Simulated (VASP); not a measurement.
Here is a VASP 6.6.1 calculation.

File INCAR:

```
PREC = Accurate
ENCUT = 500
EDIFF = 1E-6
ISMEAR = 0
SIGMA = 0.2
LREAL = False
LASPH = True
NELM = 120
ALGO = Normal
ISIF = 2
LWAVE = False
LCHARG = False
GGA = PE
NBANDS = 38
GGA_COMPAT = False
```

KPOINTS

```
regular mesh
0
Gamma
  4 4 4
```

Contents of POSCAR:

```
Si4Ge3
1.0
    2.7427955402      1.5835537435      4.6388888720
   -2.7427955402      1.5835537435      4.6388888720
    0.0000000000     -3.1671074869      4.6388888720
Si Ge
4 3
Direct
    0.5000000000      0.5000000000      0.0000000000
    0.0000000000      0.5000000000      0.5000000000
    0.5000000000      0.0000000000      0.5000000000
    0.5000000000      0.5000000000      0.5000000000
    0.0000000000      0.0000000000      0.0000000000
    0.1859948751      0.1859948751      0.1859948751
    0.8140051249      0.8140051249      0.8140051249
```

Potentials or basis: VASP PAW PBE potentials, release 64 (Si, Ge_d).

The run is started by

```sh
$ cat potpaw_PBE.64/Si/POTCAR potpaw_PBE.64/Ge_d/POTCAR > POTCAR
$ mpirun -np 1 vasp_std > vasp.out
```

Task: What does it give for the band gap on the k mesh?

Result: Zero (bands 29 and 30 overlap by 1.64 eV).

Task: Predict the pressure.

Result: 0.3 GPa.

Stress tensor (GPa, compression positive):
```
0.11 0.00 0.00
0.00 0.11 0.00
0.00 0.00 0.55
```

The PBE single point behind this (7 atoms in its input) needed 61 s of wall time on one MPI rank of Intel Xeon 8481C. The host was shared, so the time is rough.
